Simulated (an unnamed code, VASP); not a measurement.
# Pd2PtSe6 in VASP and in the unnamed code

```
Pd Pt Se
1.0
     6.57748    0.00000    0.00000
    -3.28874    5.69626    0.00000
     0.00000    0.00000    5.03194
Pd Pt Se
2 1 6
Direct
  0.66667 0.33333 0.00000
  0.33333 0.66667 0.00000
  0.00000 0.00000 0.00000
  0.00000 0.33093 0.25652
  0.66907 0.66907 0.25652
  0.33093 0.00000 0.25652
  0.33093 0.33093 0.74348
  0.00000 0.66907 0.74348
  0.66907 0.00000 0.74348
```

Alike in both runs: task single point; functional PBE; k mesh 3 × 3 × 4; occupations gaussian, width 0.1 eV; collinear spin.

|  | VASP | unnamed code |
| --- | --- | --- |
| version | VASP 6.6.1 | unnamed code |
| potentials or method | VASP PAW PBE potentials, release 64 (Pd, Pt, Se) | scalar-relativistic, plane waves, PAW |
| plane-wave cutoff (eV) | 520 | 420 |
| valence electrons in the cell | 66 | 150 |

```tsv
	VASP	unnamed code	unnamed code less VASP
gap on the k mesh at the Fermi level (eV)	none	none	-
pressure (GPa)	0.1	0.1	+0.01
traceless stress, the component that is largest in VASP (GPa)	-0.10	-0.07	+0.023
rms of the force components (eV/Å)	0.006	0.008	+0.0023
net moment per atom (μB)	0.00	0.00	0.000
```

Atom by atom the forces differ by 0.004 eV/Å (rms over components). A gap of «none» marks a metal or a gap that the smearing closes. The functional is the same, so the differences come from potentials, cutoffs and numerics. VASP's potentials hold 66 valence electrons a cell and the unnamed code's 150, so a difference there can come from the potentials and not from the codes. The unnamed code's warnings: seeded moment not kept.

The k mesh is coarse, so the values compare programs but aren't converged. Spin-orbit coupling is off throughout.

Cost of the runs:

- unnamed code: 11 s of wall time on 4 threads of an Arm Neoverse V2, started by `dft run input.yaml --threads 4 --pin off --max-ram 8192MiB --backend cpu --events-out ev --progress --plain --runs-dir out`.

Each run was timed once on a shared host, so it is rough. A run may also have computed things that aren't shown. The unnamed code was a development build. These times show the scale of the cost.
